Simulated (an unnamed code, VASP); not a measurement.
# Two plane-wave programs on CuI

```
I Cu
1.0
     0.00000    3.03150    3.03150
     3.03150    0.00000    3.03150
     3.03150    3.03150    0.00000
I Cu
1 1
Direct
  0.00000 0.00000 0.00000
  0.75000 0.75000 0.75000
```

Alike in both runs: functional PBE0; k mesh 4 × 4 × 4; occupations fermi-dirac, width 0.05 eV; no spin polarisation.

|  | VASP | unnamed code |
| --- | --- | --- |
| version | VASP 6.6.1 | unnamed code |
| potentials or method | VASP PAW PBE potentials, release 64 (I, Cu) | unnamed-code PAW |
| plane-wave cutoff (eV) | 520 | 420 |
| valence electrons in the cell | 18 | 36 |
| task | single point | band structure |

```csv
,VASP,unnamed code,unnamed code less VASP
gap on the k mesh at the Fermi level (eV),3.31,3.33,+0.019
least direct gap on the mesh (eV),3.31,3.33,+0.019
pressure (GPa),0.4,0.7,+0.30
```

VASP's potentials hold 18 valence electrons a cell and the unnamed code's 36, so a difference there can come from the potentials and not from the codes.

The k mesh is coarse, so the values compare programs but aren't converged. Spin-orbit coupling is off throughout.

How long it took:

|  | VASP | unnamed code |
| --- | --- | --- |
| wall time | not given | 6.6 min |
| run on | 1 core | 2 threads |
| processor | Intel Xeon Platinum 8488C (Sapphire Rapids) | Intel Xeon at 2.5 GHz (Skylake/Cascade Lake) |
| launch command | `mpirun -np 1 vasp_std > vasp.out` | `dft run input.yaml --threads 2 --pin off --max-ram 5632MiB --backend cpu --events-out ev --progress --plain --runs-dir out` |

Each run was timed once on a shared host, so it is rough. A time includes anything else that the run computed. The unnamed code was a development build.
